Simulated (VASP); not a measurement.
# TlB (P6_3mc) in VASP: relaxation of cell and atoms with PBE

Aim: the relaxation of cell and atoms of TlB with PBE.

All numbers are computed with VASP 6.6.1; they aren't measurements. Logs are shortened: lines on timing, memory, paths and dates and some standing lists are left out, and cuts for length are marked.

### 1 The cell of the first run

The structure is hexagonal, space group P6_3mc (No. 186). The conventional cell has a = 3.835 Å, b = 3.835 Å, c = 6.142 Å, α = 90.00°, β = 90.00°, γ = 120.00°. Tl (site symmetry 3m) has 4 B at 2.33 to 2.35 Å within 3.1 Å. B (site symmetry 3m) has 4 Tl at 2.33 to 2.35 Å within 3.1 Å.

### 2 Relaxation of cell and atoms, PBE

Input file INCAR:

```
PREC = Accurate
ENCUT = 600
EDIFF = 1E-6
ISMEAR = 0
SIGMA = 0.1
LREAL = F
LASPH = T
NELM = 80
ALGO = Normal
ISIF = 3
LWAVE = F
LCHARG = F
GGA = PE
IBRION = 2
NSW = 100
EDIFFG = -0.01
```

Input file KPOINTS:

```
Automatic mesh
0
Gamma
  12 12 8
```

Input file POSCAR:

```
TlB
1.0
    3.8351281384      0.0000000000      0.0000000000
   -1.9175640691      3.3213183946      0.0000000000
    0.0000000000      0.0000000000      6.1418254583
Tl B
2 2
Direct
    0.3333333333      0.6666666667      0.0000000000
    0.6666666667      0.3333333333      0.5000000000
    0.3333333333      0.6666666667      0.3821000000
    0.6666666667      0.3333333333      0.8821000000
```

Potentials or basis: VASP PAW PBE potentials, release 64 (Tl_d, B).

Command:

```
$ cat potpaw_PBE.64/Tl_d/POTCAR potpaw_PBE.64/B/POTCAR > POTCAR
$ mpirun -np 1 vasp_std > vasp.out
```

OUTCAR:

```text
PREC = Accurate
   ENCUT = 600
   EDIFF = 1E-6
   ISMEAR = 0
   LREAL = F
   LASPH = T
   NELM = 80
   ISIF = 3
   GGA = PE
   IBRION = 2
   NSW = 100
   EDIFFG = -0.01

 ion  position               nearest neighbor table
   1  0.333  0.667  0.000-   4 2.33   4 2.33   4 2.33   3 2.35   2 3.79   2 3.79   2 3.79   2 3.79
                             2 3.79   2 3.79
   2  0.667  0.333  0.500-   3 2.33   3 2.33   3 2.33   4 2.35   1 3.79   1 3.79   1 3.79   1 3.79
                             1 3.79   1 3.79
   3  0.333  0.667  0.382-   2 2.33   2 2.33   2 2.33   1 2.35
   4  0.667  0.333  0.882-   1 2.33   1 2.33   1 2.33   2 2.35

  LATTYP: Found a hexagonal cell.
 ALAT       =     3.8351281384
 C/A-ratio  =     1.6014655148

  Lattice vectors:

 A1 = (   3.8351281384,   0.0000000000,   0.0000000000)
 A2 = (  -1.9175640691,   3.3213183946,   0.0000000000)
 A3 = (   0.0000000000,   0.0000000000,   6.1418254583)

Analysis of symmetry for initial positions (statically):
=====================================================================
 Subroutine PRICEL returns:
 Original cell was already a primitive cell.

 Routine SETGRP: Setting up the symmetry group for a
 hexagonal supercell.

 Subroutine GETGRP returns: Found 12 space group operations
 (whereof  6 operations were pure point group operations)
 out of a pool of 24 trial point group operations.

The static configuration has the point symmetry C_3v.
 The point group associated with its full space group is C_6v.

Analysis of symmetry for dynamics (positions and initial velocities):
=====================================================================
 Subroutine PRICEL returns:
 Original cell was already a primitive cell.

 Routine SETGRP: Setting up the symmetry group for a
 hexagonal supercell.

 Subroutine GETGRP returns: Found 12 space group operations
 (whereof  6 operations were pure point group operations)
 out of a pool of 24 trial point group operations.

The dynamic configuration has the point symmetry C_3v.
 The point group associated with its full space group is C_6v.

 Subroutine INISYM returns: Found 12 space group operations
 (whereof  6 operations are pure point group operations),
 and found     1 'primitive' translations

----------------------------------------------------------------------------------------

                                     Primitive cell

  volume of cell :      78.2326

  direct lattice vectors                    reciprocal lattice vectors
     3.835128138  0.000000000  0.000000000     0.260747481  0.150542628  0.000000000
    -1.917564069  3.321318395  0.000000000     0.000000000  0.301085256  0.000000000
     0.000000000  0.000000000  6.141825458     0.000000000  0.000000000  0.162818043

  length of vectors
     3.835128138  3.835128138  6.141825458     0.301085256  0.301085256  0.162818043

  position of ions in fractional coordinates (direct lattice)
     0.333333333  0.666666667  0.000000000
     0.666666667  0.333333333  0.500000000
     0.333333333  0.666666667  0.382100000
     0.666666667  0.333333333  0.882100000

  ion indices of the primitive-cell ions
   primitive index   ion index
                 1           1
                 2           2
                 3           3
                 4           4

----------------------------------------------------------------------------------------

 KPOINTS: Automatic mesh

Automatic generation of k-mesh.
 Grid dimensions read from file:
 generate k-points for:   12   12    8

 Generating k-lattice:

  Cartesian coordinates                     Fractional coordinates (reciprocal lattice)
     0.021728957  0.012545219  0.000000000     0.083333333  0.000000000  0.000000000
     0.000000000  0.025090438  0.000000000     0.000000000  0.083333333  0.000000000
     0.000000000  0.000000000  0.020352255     0.000000000  0.000000000  0.125000000

  Length of vectors
     0.025090438  0.025090438  0.020352255

  Shift w.r.t. Gamma in fractional coordinates (k-lattice)
     0.000000000  0.000000000  0.000000000

 Subroutine IBZKPT returns following result:
 ===========================================

 Found     95 irreducible k-points:

 Following reciprocal coordinates:
            Coordinates               Weight
  0.000000  0.000000  0.000000      1.000000
  0.083333  0.000000  0.000000      6.000000
  0.166667 -0.000000  0.000000      6.000000
  0.250000  0.000000  0.000000      6.000000
  0.333333 -0.000000  0.000000      6.000000
  0.416667  0.000000  0.000000      6.000000
[... 16 lines left out ...]
  0.250000  0.000000  0.125000     12.000000
  0.333333 -0.000000  0.125000     12.000000
 [... further k-points ...]
   k-points           NKPTS =     95   k-points in BZ     NKDIM =     95   number of bands    NBANDS=     20
   number of dos      NEDOS =    301   number of ions     NIONS =      4
   total plane-waves  NPLWV =  51200
   dimension x,y,z NGX =    32 NGY =   32 NGZ =   50
   dimension x,y,z NGXF=    64 NGYF=   64 NGZF=  100
   ions per type =               2   2
   NGX,Y,Z   is equivalent  to a cutoff of  13.87, 13.87, 13.53 a.u.
   NGXF,Y,Z  is equivalent  to a cutoff of  27.74, 27.74, 27.07 a.u.
 SYSTEM =  unknown system
   PREC   = accura    normal or accurate (medium, high low for compatibility)
   ISTART =      0    job   : 0-new  1-cont  2-samecut
   ICHARG =      2    charge: 1-file 2-atom 10-const
   ISPIN  =      1    spin polarized calculation?
   LNONCOLLINEAR =      F non collinear calculations
   LSORBIT =      F    spin-orbit coupling
   LASPH  =      T    aspherical Exc in radial PAW
   ENCUT  =  600.0 eV  44.10 Ry    6.64 a.u.   7.66  7.66 12.27*2*pi/ulx,y,z
   NELM   =     80;   NELMIN=  2; NELMDL= -5     # of ELM steps
   EDIFF  = 0.1E-05   stopping-criterion for ELM
   LREAL  =      F    real-space projection
   EDIFFG = -.1E-01   stopping-criterion for IOM
   NSW    =    100    number of steps for IOM
   IBRION =      2    ionic relax: 0-MD 1-quasi-New 2-CG
   NFREE  =      1    steps in history (QN), initial steepest desc. (CG)
   ISIF   =      3    stress and relaxation
   ISYM   =      2    0-nonsym 1-usesym 2-fastsym
   POTIM  = 0.5000    time-step for ionic-motion
   TEBEG  =    0.0;   TEEND  =   0.0 temperature during run
   PSTRESS=    0.0 pullay stress
   NELECT =      32.0000    total number of electrons
   NUPDOWN=      -1.0000    fix difference up-down
   EMIN   =  10.00;   EMAX   =-10.00  energy-range for DOS
   EFERMI =   0.00;   METHOD = LEGACY
   ISMEAR =     0;   SIGMA  =   0.10  broadening in eV -4-tet -1-fermi 0-gaus
   EFERMI_NEDOS =   21; number of points for ismear=-14 and -15
   IALGO  =     38    algorithm
   IMIX   =      4    mixing-type and parameters
     AMIX     =   0.40;   BMIX     =  1.00
     AMIX_MAG =   1.60;   BMIX_MAG =  1.00
  volume/ion in A,a.u.               =      19.56       131.98
  Fermi-wavevector in a.u.,A,eV,Ry     =   1.215240  2.296471 20.093210  1.476809
  Thomas-Fermi vector in A             =   2.350634
   LORBIT       =      0    0 simple, 1 ext, 2 COOP (PROOUT), +10 PAW based schemes
   GGA     = PE    functional components
   LHFCALC =     F    Hartree Fock is set to
   AEXX    =    0.0000 exact exchange contribution
   IVDW    =     0    specifies the selected vdW correction
   LEPSILON=     F    determine dielectric tensor
   LRPA    =     F    only Hartree local field effects (RPA)
 conjugate gradient relaxation of ions
 non-spin polarized calculation
 Gauss-broadening in eV      SIGMA  =   0.10
  energy-cutoff  :      600.00
  volume of cell :       78.23
 maximum number of plane-waves:      2635
 NGX is ok and might be reduce to    32

--------------------------------------- Ionic step        1  -------------------------------------------

 number of electron      31.9999995 magnetization

 Free energy of the ion-electron system (eV)
  ---------------------------------------------------
  ext. energy  EPLUGINS =         0.00000000
  ---------------------------------------------------
  free energy    TOTEN  =       -11.78154191 eV

  energy without entropy =      -11.76774590  energy(sigma->0) =      -11.77464391

------------------------ aborting loop because EDIFF is reached ----------------------------------------

  FORCE on cell =-STRESS in cart. coord.  units (eV):
  Direction    XX          YY          ZZ          XY          YZ          ZX
  --------------------------------------------------------------------------------------
  -------------------------------------------------------------------------------------
  Total        2.1611127      2.1611127      1.2740863      0.0000000      0.0000000      0.0000000
  in kB       44.2588508     44.2588508     26.0928531      0.0000000      0.0000000      0.0000000
  external PRESSURE =      38.2035183 kB  Pullay stress =       0.0000000 kB
[... 95 lines left out ...]
  FREE ENERGIE OF THE ION-ELECTRON SYSTEM (eV)
  ---------------------------------------------------
  free  energy   TOTEN  =       -11.8462945429 eV

  energy  without entropy=      -11.8315285396  energy(sigma->0) =      -11.83891154

 E-fermi :   5.2425     XC(G=0): -10.0037

 val. band max:        5.2152789242   @ k =   0.1667   0.0833   0.0000
 cond. band min:       5.2514854572   @ k =   0.3333   0.0833   0.0000
 fundamental gap:      0.0362065330
 Fermi energy:         5.2424997292

 k-point     1 :       0.0000    0.0000    0.0000
  band No.  band energies     occupation
      1      -6.7316      2.00000
      2      -6.1647      2.00000
      3      -6.1647      2.00000
      4      -6.1499      2.00000
      5      -6.1499      2.00000
      6      -6.0818      2.00000
[... 541 lines left out ...]
     19       6.9349      0.00000
     20      10.1468      0.00000

 [... further k-points ...]

[... ionic steps 4 to 24 ...]

--------------------------------------- Ionic step       25  -------------------------------------------

 number of electron      32.0000004 magnetization

------------------------ aborting loop because EDIFF is reached ----------------------------------------
[... 71 lines left out ...]
--------------------------------------- Ionic step       27  -------------------------------------------

 number of electron      32.0000003 magnetization

 Free energy of the ion-electron system (eV)
  ---------------------------------------------------
  ext. energy  EPLUGINS =         0.00000000
  ---------------------------------------------------
  free energy    TOTEN  =       -12.08686629 eV

  energy without entropy =      -12.07654471  energy(sigma->0) =      -12.08170550

 E-fermi :   4.9244     XC(G=0):  -9.9105

 val. band max:        4.9044103618   @ k =   0.4167   0.1667   0.2500
 cond. band min:       4.9287274801   @ k =   0.3333   0.0833   0.2500
 fundamental gap:      0.0243171182
 Fermi energy:         4.9243501995

 k-point     1 :       0.0000    0.0000    0.0000
  band No.  band energies     occupation
      1      -6.8675      2.00000
      2      -6.4374      2.00000
      3      -6.4374      2.00000
      4      -6.4238      2.00000
      5      -6.4238      2.00000
      6      -6.3118      2.00000
[... 541 lines left out ...]
     19       7.2971      0.00000
     20       9.8731      0.00000

 [... further k-points ...]

------------------------ aborting loop because EDIFF is reached ----------------------------------------

  FORCE on cell =-STRESS in cart. coord.  units (eV):
  Direction    XX          YY          ZZ          XY          YZ          ZX
  --------------------------------------------------------------------------------------
  -------------------------------------------------------------------------------------
  Total       -0.0080211     -0.0080211     -0.0090118     -0.0000000      0.0000000     -0.0000000
  in kB       -0.1589471     -0.1589471     -0.1785781     -0.0000000      0.0000000     -0.0000000
  external PRESSURE =      -0.1654908 kB  Pullay stress =       0.0000000 kB
[... 19 lines left out ...]
  FREE ENERGIE OF THE ION-ELECTRON SYSTEM (eV)
  ---------------------------------------------------
  free  energy   TOTEN  =       -12.0868662944 eV

  energy  without entropy=      -12.0765447113  energy(sigma->0) =      -12.08170550

 reached required accuracy - stopping structural energy minimisation
```

It took 22 min on 1 thread of Intel Xeon Platinum 8488C (Sapphire Rapids), shared host; peak memory 0.34 GiB.

What came out:

```
Free energy                           : -12.0869 eV
Relaxed volume                        : 20.21 Å³/atom
Relaxed cell                          : a = 4.078 Å, b = 4.078 Å, c = 5.615 Å, α = 90.00°, β = 90.00°, γ = 120.00°
Space group after relaxing (to 0.1 Å) : P6_3/mmc (No. 194)
Energy gained by relaxing             : 76.3 meV/atom
Ionic steps                           : 27
Pressure after relaxing               : 0.0 GPa
Band gap on the k mesh                : zero (bands 16 and 17 overlap by 2.31 eV)
```

Step by step:
```
step  energy change (eV)  largest force (eV/Å)  pressure (GPa)  volume (Å³)
   1              0.0000                0.1428            3.82        78.23
   2             -0.0648                0.1990           -0.28        83.63
   3             -0.0648                0.1992           -0.29        83.63
   4             -0.0767                0.2156           -0.32        83.66
   5             -0.1143                0.2445           -0.54        83.74
   6             -0.1784                0.2739           -1.00        83.77
   7             -0.2193                0.2307           -1.77        83.39
   8             -0.2291                0.2135           -1.59        82.96
   9             -0.2515                0.1600           -0.98        81.65
  10             -0.2551                0.0128            0.59        79.05
  11             -0.2613                0.1007           -0.21        80.30
  12             -0.2615                0.0890           -0.11        80.10
  13             -0.2690                0.0819           -0.10        80.13
  14             -0.2855                0.0628           -0.09        80.21
  15             -0.3012                0.0431            0.43        80.26
  16             -0.3012                0.0437            0.40        80.26
  17             -0.3024                0.0401           -0.04        80.89
  18             -0.3024                0.0395           -0.12        80.99
  19             -0.3028                0.0359           -0.09        80.99
  20             -0.3036                0.0258           -0.02        81.01
  21             -0.3037                0.0228            0.00        81.01
  22             -0.3042                0.0192           -0.02        81.02
  23             -0.3051                0.0083           -0.09        81.03
  24             -0.3044                0.0162           -0.23        81.07
  25             -0.3052                0.0017           -0.14        81.04
  26             -0.3052                0.0017            0.13        80.66
  27             -0.3053                0.0001           -0.02        80.85
```

Final structure:
```yaml
crystal:
  lattice:
    - [4.07764, 0.00000, 0.00000]
    - [-2.03882, 3.53134, 0.00000]
    - [0.00000, 0.00000, 5.61494]
  atoms:
    - { symbol: Tl, position: [0.33333, 0.66667, 0.94105] }
    - { symbol: Tl, position: [0.66667, 0.33333, 0.44105] }
    - { symbol: B, position: [0.33333, 0.66667, 0.44105] }
    - { symbol: B, position: [0.66667, 0.33333, 0.94105] }
```

Caveat: spin-orbit coupling is left out, which moves the levels of the heavy elements.

The gap in the log of VASP goes by the Fermi energy; the results here count the filled bands.